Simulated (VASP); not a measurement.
H18CO10: single point with r2SCAN+D3(BJ)

System: H18CO10.

```xyz
29
Lattice="7.3304 0.0000 0.0000 0.0000 7.3304 0.0000 0.0000 0.0000 7.3304" Properties=species:S:1:pos:R:3 pbc="T T T"
O     3.1292    5.7252    2.2833
O     7.9130    4.4702    1.8225
O     0.8446    2.8508    6.5980
O     5.9101    5.6971    0.7336
O     5.6843    7.4749    3.4739
O     4.0643    2.3753    4.3404
O     5.7188    4.0950    5.6855
O    -0.0094    1.0775    0.9437
O     0.9221    0.6919    4.6327
O     1.2132   -0.6000    6.4394
H     3.1173    6.4692    2.9055
H     2.1984    5.5844    2.0436
H     7.2415    4.0097    2.3038
H     7.2352    4.8864    1.2483
H     1.5469    3.4094    6.4066
H    -0.0746    3.2704    6.4561
H     5.0391    5.6868    0.8982
H     6.3480    6.6246    0.4526
H     6.1000    7.7993    2.6864
H     5.5640    6.5502    3.4622
H     4.7169    1.9058    3.8032
H     3.5780    2.9868    3.7301
H     4.9423    3.6546    5.3578
H     5.4270    4.8500    6.1376
H     0.3835    1.8248    0.5210
H     0.5671    0.3890    0.4330
H    -0.0518    0.4408    4.5935
H     2.6917    0.6713    5.7406
C     1.6524    0.2279    5.6168
```

| Property | Result |
| --- | --- |
| Program | VASP 6.6.1 |
| Task | single point |
| Functional | r2SCAN |
| Dispersion | D3(BJ) |
| Potentials or basis | VASP PAW PBE potentials, release 64 (O, H, C) |
| Cutoff | 580 eV |
| k mesh | 1 × 1 × 1 |
| Occupations | fermi-dirac, width 0.05 eV |
| Spin | no spin polarisation |
| Dipole correction | no |
| Further INCAR settings | ALGO = Normal; EDIFF = 1e-06; NBANDS = 61 |

```yaml
Pressure: 0.0 GPa
Largest_force: 7.678 eV/Å
Dispersion_energy_per_atom: -0.013 eV
```

Forces in eV/Å, atoms in the order of the input:
```
O    0.320  0.332  0.213
O    0.026  0.529 -0.539
O   -3.641 -1.537  0.370
O    6.882  2.504 -2.304
O   -0.161  2.018  1.644
O   -0.818  1.058 -0.569
O    1.495 -1.053 -0.712
O    0.463 -3.580 -0.108
O    0.116  0.475 -0.753
O    0.719  0.755 -0.674
H   -0.024 -0.131 -0.282
H   -0.151 -0.362  0.068
H   -0.092 -1.101  1.434
H    0.559  0.479 -0.481
H    1.565  2.076 -0.520
H    1.920 -0.171 -0.228
H   -5.459  0.720  1.161
H   -2.129 -2.536  1.031
H    0.734 -0.163 -1.327
H   -0.051 -1.754 -0.500
H   -0.083 -0.245  0.041
H    0.532 -0.823  0.552
H   -0.708 -0.970 -0.583
H   -0.339  1.791  1.379
H    0.449  2.085 -0.642
H   -1.202  1.015  1.334
H    1.003 -0.233  0.221
H   -1.138 -0.337 -0.776
C   -0.787 -0.842  1.549
```

Stress tensor (GPa, compression positive):
```
-0.93  0.36 -0.74
 0.36  0.45  0.30
-0.74  0.30  0.40
```

Levels at points of the mesh, in eV from the Fermi level:
| k point | band 37 | band 38 | band 39 | band 40 | band 41 | band 42 | band 43 | band 44 | band 45 | band 46 |
| --- | --- | --- | --- | --- | --- | --- | --- | --- | --- | --- |
| (0.00, 0.00, 0.00) | -2.00 | -1.91 | -1.67 | -1.44 | -1.23 | 3.73 | 4.11 | 6.30 | 6.44 | 6.65 |

It took 2.4 min on 1 thread of Intel(R) Xeon(R) Platinum 8375C CPU @ 2.90GHz (Ice Lake), with other jobs on the host, peak memory 0.53 GiB.

Caveat: the k points lie up to 0.86 Å⁻¹ apart, too coarse for converged energies, forces and pressures; the atoms stand as in a frame of molecular dynamics; the PAW data sets were made with another functional, which shifts forces and pressure a little.
